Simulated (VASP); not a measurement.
# Si16O (a cell with a defect) in VASP: a series of runs, part 2 of 2

VASP 6.6.1.

## 3. Single point, PBE, collinear spin, zero start

INCAR

```
  PREC = Accurate
  ENCUT = 520
  EDIFF = 1E-6
  ISMEAR = 0
  SIGMA = 0.05
  LREAL = Auto
  LASPH = T
  NELM = 150
  ALGO = Normal
  ISIF = 2
  LWAVE = F
  LCHARG = F
  ISPIN = 2
  MAGMOM = 0 0 0 0 0 0 0 0 0 0 0 0 0 0 0 0 0
  LORBIT = 11
  GGA = PE
  NBANDS = 53
```

KPOINTS

```
Automatic mesh
0
Gamma
  2 2 2
```

POSCAR

```
Si16O
1.0
    0.0000000000      5.4300000000      5.4300000000
    5.4300000000      0.0000000000      5.4300000000
    5.4300000000      5.4300000000      0.0000000000
Si O
16 1
Direct
   -0.0247883057      0.0008623389      0.0236864641
    0.1179557090      0.1071477901      0.1506223757
    0.0068170350     -0.0277137201      0.5240592081
    0.1160356354      0.1116582873      0.6495150092
    0.0375574586      0.4726088398     -0.0170414365
    0.0655416206      0.6272394107      0.1568723757
   -0.0084132597      0.4865193370      0.5282425414
    0.1703893186      0.5992740331      0.6116813996
    0.4874981584     -0.0134646409      0.0263847145
    0.5996938306      0.1203245856      0.1538501842
    0.4905168508     -0.0192452118      0.5279124309
    0.6313946593      0.0915593002      0.6503766114
    0.4370231123      0.4934221915      0.0316636280
    0.5687665746      0.6209724678      0.1436918048
    0.5420353591      0.4650775322      0.4998217311
    0.6158150092      0.6059028545      0.6565356354
    0.8030783610      0.5477859116     -0.0391566298
```

Potentials or basis: VASP PAW PBE potentials, release 64 (Si, O).

On the command line:

```bash
> cat potpaw_PBE.64/Si/POTCAR potpaw_PBE.64/O/POTCAR > POTCAR
> mpirun -np 1 vasp_std > vasp.out
```

It took 8.1 min on 1 thread of Intel Xeon Platinum 8259CL at 2.50GHz (Skylake/Cascade Lake), shared host; peak memory 0.71 GiB.

It converged, with:

| Property | Result |
| --- | --- |
| Free energy | -92.6957 eV |
| Pressure | 4.3 GPa |
| Largest force | 0.061 eV/Å |
| Band gap on the k mesh | 0.50 eV |
| Net moment | 0.00 μB per cell |
| Valence electrons inside the program's atomic spheres | Si 1.69, 1.72, 1.70, 1.71, 1.68 (each value once); O 5.17 |

Forces on the atoms (eV/Å):
```
Si   0.003 -0.001 -0.005
Si  -0.003  0.006  0.010
Si  -0.004  0.000  0.005
Si   0.004  0.002  0.001
Si  -0.038  0.033  0.034
Si  -0.003 -0.005  0.001
Si  -0.001 -0.007 -0.001
Si   0.006  0.006 -0.008
Si   0.001 -0.003 -0.008
Si   0.001 -0.001  0.005
Si  -0.002  0.002  0.004
Si   0.007  0.002 -0.002
Si   0.001  0.009  0.006
Si   0.007 -0.044 -0.030
Si  -0.001 -0.008 -0.005
Si   0.001  0.003 -0.003
O    0.022  0.006 -0.003
```

Stress tensor (GPa, compression positive):
```
 4.19 -1.50 -1.11
-1.50  4.19  1.14
-1.11  1.14  4.50
```

Levels at points of the mesh, in eV from the valence-band top:
Spin up:
| k point | band 32 | band 33 | band 34 | band 35 | band 36 | band 37 | band 38 | band 39 |
| --- | --- | --- | --- | --- | --- | --- | --- | --- |
| (0.00, 0.00, 0.00) | -0.92 | -0.32 | -0.06 | 0.00 | 0.50 | 0.79 | 0.82 | 0.99 |
| (0.50, 0.00, 0.00) | -0.75 | -0.66 | -0.66 | -0.07 | 1.16 | 1.47 | 1.55 | 1.56 |
| (0.00, 0.50, 0.00) | -1.22 | -0.75 | -0.63 | -0.56 | 1.21 | 1.47 | 1.62 | 1.67 |
| (0.00, 0.00, 0.50) | -1.21 | -0.79 | -0.62 | -0.54 | 1.32 | 1.43 | 1.59 | 1.72 |
| (0.50, 0.50, 0.50) | -1.22 | -0.79 | -0.61 | -0.54 | 1.32 | 1.43 | 1.59 | 1.71 |
| (0.50, 0.50, 0.00) | -1.36 | -1.33 | -1.01 | -0.95 | 1.43 | 1.48 | 2.31 | 2.41 |
| (0.00, 0.50, 0.50) | -1.43 | -1.26 | -1.18 | -0.51 | 1.28 | 1.47 | 2.33 | 2.41 |
| (0.50, 0.00, 0.50) | -1.43 | -1.26 | -1.18 | -0.50 | 1.28 | 1.47 | 2.33 | 2.40 |
Spin down:
| k point | band 32 | band 33 | band 34 | band 35 | band 36 | band 37 | band 38 | band 39 |
| --- | --- | --- | --- | --- | --- | --- | --- | --- |
| (0.00, 0.00, 0.00) | -0.92 | -0.32 | -0.06 | 0.00 | 0.50 | 0.79 | 0.82 | 0.99 |
| (0.50, 0.00, 0.00) | -0.75 | -0.66 | -0.66 | -0.07 | 1.16 | 1.47 | 1.55 | 1.56 |
| (0.00, 0.50, 0.00) | -1.22 | -0.75 | -0.63 | -0.56 | 1.21 | 1.47 | 1.62 | 1.67 |
| (0.00, 0.00, 0.50) | -1.21 | -0.79 | -0.62 | -0.54 | 1.32 | 1.43 | 1.59 | 1.72 |
| (0.50, 0.50, 0.50) | -1.22 | -0.79 | -0.61 | -0.54 | 1.32 | 1.43 | 1.59 | 1.71 |
| (0.50, 0.50, 0.00) | -1.36 | -1.33 | -1.01 | -0.95 | 1.43 | 1.48 | 2.31 | 2.41 |
| (0.00, 0.50, 0.50) | -1.43 | -1.26 | -1.18 | -0.51 | 1.28 | 1.47 | 2.33 | 2.41 |
| (0.50, 0.00, 0.50) | -1.43 | -1.26 | -1.18 | -0.50 | 1.28 | 1.47 | 2.33 | 2.40 |

Caveat: the k points lie up to 0.50 Å⁻¹ apart.

## 4. Single point, PBE, collinear spin, zero start

INCAR

```
SYSTEM = Si16O
PREC = Accurate ; ENCUT = 520
EDIFF = 1E-7 ; ISMEAR = 0
SIGMA = 0.05 ; LREAL = Auto
LASPH = .TRUE. ; NELM = 150
ALGO = Normal ; ISIF = 2
LWAVE = .FALSE. ; LCHARG = .FALSE.
ISPIN = 2 ; MAGMOM = 0 0 0 0 0 0 0 0 0 0 0 0 0 0 0 0 0
LORBIT = 11 ; GGA = PE
NBANDS = 53
```

KPOINTS

```
regular mesh
0
G
  2 2 2
  0 0 0
```

POSCAR

```
Si16O
1.0
    0.0000000000      5.4300000000      5.4300000000
    5.4300000000      0.0000000000      5.4300000000
    5.4300000000      5.4300000000      0.0000000000
Si O
16 1
Direct
   -0.0216426335      0.0002835175      0.0019842541
    0.0978929098      0.1261483425      0.1320695212
   -0.0127501842      0.0038533149      0.5062004604
    0.1179391344      0.1258864641      0.6279894107
   -0.0090164825      0.5021367403      0.0048982505
    0.1114237569      0.6267871087      0.1292001842
    0.0073169429      0.5000298343      0.5051532228
    0.1267860958      0.6297592081      0.6314767035
    0.4715740331     -0.0239040516     -0.0005576427
    0.6053162983      0.0887006446      0.1244686004
    0.4927818600      0.0047612339      0.4996010129
    0.6123407919      0.1325334254      0.6280838858
    0.4768947514      0.4597277164      0.0124879374
    0.6256497238      0.6193906077      0.1735686924
    0.4999197974      0.5075765193      0.5445671271
    0.6337867403      0.6332915285      0.6565521179
    0.5482466851      0.4398739411      0.1954321363
```

On the command line:

```bash
> cat potpaw_PBE.64/Si/POTCAR potpaw_PBE.64/O/POTCAR > POTCAR
> mpirun -np 1 vasp_std > vasp.out
```

Run time: 9 min. Hardware: 1 thread of Intel Xeon Platinum 8259CL at 2.50GHz (Skylake/Cascade Lake), shared host; peak memory 0.71 GiB.

The run converged. Its results:

```yaml
Free_energy: -92.6959 eV
Pressure: 4.3 GPa
Largest_force: 0.060 eV/Å
Band_gap_on_the_k_mesh: 0.49 eV
Net_moment: 0.00 μB per cell
Valence_electrons_inside_the_program's_atomic_spheres: Si 1.69, 1.70, 1.72, 1.71, 1.68 (each value once); O 5.17
```

Forces on the atoms (eV/Å):
```
Si   0.001  0.003 -0.002
Si  -0.004  0.000  0.002
Si   0.003  0.001 -0.003
Si  -0.003 -0.003  0.002
Si   0.008 -0.003 -0.008
Si   0.000 -0.003  0.001
Si   0.005 -0.004 -0.001
Si   0.000  0.002  0.000
Si  -0.001  0.007 -0.008
Si   0.003 -0.001  0.001
Si  -0.004  0.006 -0.001
Si  -0.003 -0.002 -0.001
Si  -0.041 -0.042 -0.011
Si   0.013  0.008  0.042
Si  -0.004 -0.011 -0.015
Si   0.001 -0.005  0.000
O    0.026  0.046  0.001
```

Stress tensor (GPa, compression positive):
```
4.52 1.13 1.16
1.13 4.23 1.50
1.16 1.50 4.20
```

Levels at points of the mesh, in eV from the valence-band top:
Spin up:
| k point | band 32 | band 33 | band 34 | band 35 | band 36 | band 37 | band 38 | band 39 |
| --- | --- | --- | --- | --- | --- | --- | --- | --- |
| (0.00, 0.00, 0.00) | -0.92 | -0.32 | -0.06 | 0.00 | 0.49 | 0.79 | 0.82 | 0.99 |
| (0.50, 0.00, 0.00) | -1.22 | -0.75 | -0.63 | -0.56 | 1.21 | 1.47 | 1.61 | 1.67 |
| (0.00, 0.50, 0.00) | -1.22 | -0.79 | -0.61 | -0.55 | 1.32 | 1.43 | 1.59 | 1.71 |
| (0.00, 0.00, 0.50) | -1.21 | -0.80 | -0.62 | -0.54 | 1.32 | 1.43 | 1.59 | 1.71 |
| (0.50, 0.50, 0.50) | -0.74 | -0.67 | -0.66 | -0.06 | 1.16 | 1.46 | 1.54 | 1.57 |
| (0.50, 0.50, 0.00) | -1.43 | -1.26 | -1.18 | -0.47 | 1.27 | 1.47 | 2.33 | 2.40 |
| (0.00, 0.50, 0.50) | -1.36 | -1.33 | -1.02 | -0.94 | 1.43 | 1.48 | 2.31 | 2.41 |
| (0.50, 0.00, 0.50) | -1.43 | -1.26 | -1.18 | -0.52 | 1.28 | 1.47 | 2.33 | 2.41 |
Spin down:
| k point | band 33 | band 34 | band 35 | band 36 | band 37 | band 38 |
| --- | --- | --- | --- | --- | --- | --- |
| (0.00, 0.00, 0.00) | -0.32 | -0.06 | 0.00 | 0.49 | 0.79 | 0.82 |
| (0.50, 0.00, 0.00) | -0.75 | -0.63 | -0.56 | 1.21 | 1.47 | 1.61 |
| (0.00, 0.50, 0.00) | -0.79 | -0.61 | -0.55 | 1.32 | 1.43 | 1.59 |
| (0.00, 0.00, 0.50) | -0.80 | -0.62 | -0.54 | 1.32 | 1.43 | 1.59 |
| (0.50, 0.50, 0.50) | -0.67 | -0.66 | -0.06 | 1.16 | 1.46 | 1.54 |
| (0.50, 0.50, 0.00) | -1.26 | -1.18 | -0.47 | 1.27 | 1.47 | 2.33 |
| (0.00, 0.50, 0.50) | -1.33 | -1.02 | -0.94 | 1.43 | 1.48 | 2.31 |
| (0.50, 0.00, 0.50) | -1.26 | -1.18 | -0.52 | 1.28 | 1.47 | 2.33 |

Caveat: the k points lie up to 0.50 Å⁻¹ apart.

## 5. Overview

```tsv
cell	gap on the mesh (eV)	pressure (GPa)	moment (μB)	largest force (eV/Å)
as given, atomic positions A	0.49	4.3	0.00	0.05
as given, atomic positions B	0.50	4.3	0.00	0.06
as given, atomic positions C	0.49	4.3	0.00	0.06
```

Alike in all rows: task single point; level PBE; potentials or basis VASP PAW PBE potentials, release 64 (Si, O); spin collinear, zero start; k mesh 2 × 2 × 2; cutoff (eV) 520; smearing gaussian 0.05 eV.

Caveats: all runs use coarse meshes.

Absolute energies hang on the potentials; compare differences alone.
